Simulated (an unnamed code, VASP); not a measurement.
**Hf4N: VASP beside the unnamed code**

File INCAR:

```
SYSTEM = Hf4N
  PREC = Accurate
  ENCUT = 600
  EDIFF = 1E-7
  ISMEAR = 0
  SIGMA = 0.1
  LREAL = .False.
  LASPH = .True.
  NELM = 120
  ALGO = Normal
  ISIF = 3
  LWAVE = .False.
  LCHARG = .False.
  GGA = PE
  IBRION = 2
  NSW = 90
  EDIFFG = -0.04
  GGA_COMPAT = .False.
  NELMIN = 4
```

File KPOINTS:

```
Automatic mesh
0
Gamma
  4 4 4
  0 0 0
```

POSCAR

```
Hf4N
1.0
    0.0000000000      3.5717720400      3.5717720400
    3.5717720400      0.0000000000      3.5717720400
    3.5717720400      3.5717720400      0.0000000000
Hf N
4 1
Direct
    0.8704142100      0.8704142100      0.8704142100
    0.8704142100      0.8704142100      0.3887573600
    0.8704142100      0.3887573600      0.8704142100
    0.3887573600      0.8704142100      0.8704142100
    0.0000000000      0.0000000000      0.0000000000
```

Input for the unnamed code:

```yaml
crystal:
  lattice:
    - [0.0, 3.57177204, 3.57177204]
    - [3.57177204, 0.0, 3.57177204]
    - [3.57177204, 3.57177204, 0.0]
  atoms:
    - { symbol: Hf, position: [0.87041421, 0.87041421, 0.87041421] }
    - { symbol: Hf, position: [0.87041421, 0.87041421, 0.38875736] }
    - { symbol: Hf, position: [0.87041421, 0.38875736, 0.87041421] }
    - { symbol: Hf, position: [0.38875736, 0.87041421, 0.87041421] }
    - { symbol: "N", position: [0.0, 0.0, 0.0] }
basis:
  ecutwfc: 420
kpoints:
  mp_grid: { grid: [4, 4, 4] }
hamiltonian:
  xc: pbe
scf:
  occupations: { method: gaussian, width: 0.1 }
  lower_state_search: "off"
output:
  forces: true
  stress: true
  eigenvalues: true
relax:
  adjacent_minimum: "off"
  f_tol: 0.04
  max_steps: 70
  cell: { stress_tol: 0.4 }
```

Alike in both runs: task relaxation of cell and atoms; functional PBE; k mesh 4 × 4 × 4; occupations gaussian, width 0.1 eV; no spin polarisation.

```csv
,VASP,unnamed code
version,VASP 6.6.1,unnamed code
potentials or method,"VASP PAW PBE potentials, release 64 (Hf_pv, N), cutoff 600 eV","scalar-relativistic, plane waves, PAW"
valence electrons in the cell,45,109
```

```csv
,VASP,unnamed code,unnamed code less VASP
"gap on the k mesh at the Fermi level, each at its own relaxed structure (eV)",none,none,-
relaxed volume (Å³/atom),37.18,37.89,+0.716
relaxed cell length with the largest relative difference (Å),6.406,6.447,+0.0409
```

A gap of «none» marks a metal or a gap that the smearing closes. VASP's potentials hold 45 valence electrons a cell and the unnamed code's 109, so a difference there can come from the potentials and not from the codes.

The k mesh is coarse, so the values compare programs but aren't converged. Neither program's run includes spin-orbit coupling. Noted on VASP's run: the volume moved by over 15 %.

Time and hardware:

|  | VASP | unnamed code |
| --- | --- | --- |
| wall time | not given | 80 s |
| run on | 1 core | 1 thread |
| processor | AMD EPYC 9R45 (Zen 5) | Intel Xeon Platinum 8259CL (Skylake/Cascade Lake) |
| launch command | `mpirun -np 1 vasp_std > vasp.out` | `dft run input.yaml --threads 1 --pin off --max-ram 2048MiB --backend cpu --events-out ev --progress --plain --runs-dir out` |

Each run was timed once on a shared host, so it is rough. The unnamed code's time covers its whole relaxation, of 13 steps. The unnamed code was a development build. These times show the scale of the cost.
